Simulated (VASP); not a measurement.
Write the native input for VASP 6.6.1 that does the following.

```yaml
Task: single point
Functional: PBE
Potentials_or_basis: VASP PAW PBE potentials, release 64 (W_sv, Si)
Cutoff: 520 eV
k_mesh: 15 × 15 × 15
Occupations: fermi-dirac, width 0.05 eV
Spin: no spin polarisation
Dipole_correction: no
Further_INCAR_settings: ALGO = Normal; EDIFF = 1e-06; NBANDS = 18
```

The structure of Si2W (MoSi2 type) lies in POSCAR:

```
Si2W
1.0
   -1.4987139484      1.4987139484      3.6518215129
    1.4987139484     -1.4987139484      3.6518215129
    1.4987139484      1.4987139484     -3.6518215129
W Si
1 2
Direct
    0.0000000000      0.0000000000      0.0000000000
    0.3345621387      0.3345621387      0.0000000000
   -0.3345621387     -0.3345621387      0.0000000000
```

The input as run:

INCAR

```
PREC = Accurate ; ENCUT = 520
EDIFF = 1E-6 ; ISMEAR = -1
SIGMA = 0.05 ; LREAL = F
LASPH = T ; NELM = 100
ALGO = Normal ; ISIF = 2
LWAVE = F ; LCHARG = T
GGA = PE ; LELF = T
LVHAR = T ; NBANDS = 18
```

KPOINTS

```
regular mesh
0
Gamma
  15 15 15
```

Potentials or basis: VASP PAW PBE potentials, release 64 (W_sv, Si).

Launch:

```bash
$ cat potpaw_PBE.64/W_sv/POTCAR potpaw_PBE.64/Si/POTCAR > POTCAR
$ mpirun -np 1 vasp_std > vasp.out
```

Results of the run:

The pressure is 80.2 GPa and the largest force is 0.735 eV/Å. The band gap on the k mesh is zero (bands 11 and 12 overlap by 1.60 eV).

Caveat: the stress differs along the axes, from 76 to 88 GPa; spin-orbit coupling is left out, which moves the levels of the heavy elements.

It took 110 s on 1 thread of AMD EPYC 9R45 96-Core Processor (Zen 5), on a shared host, peak memory 0.27 GiB.
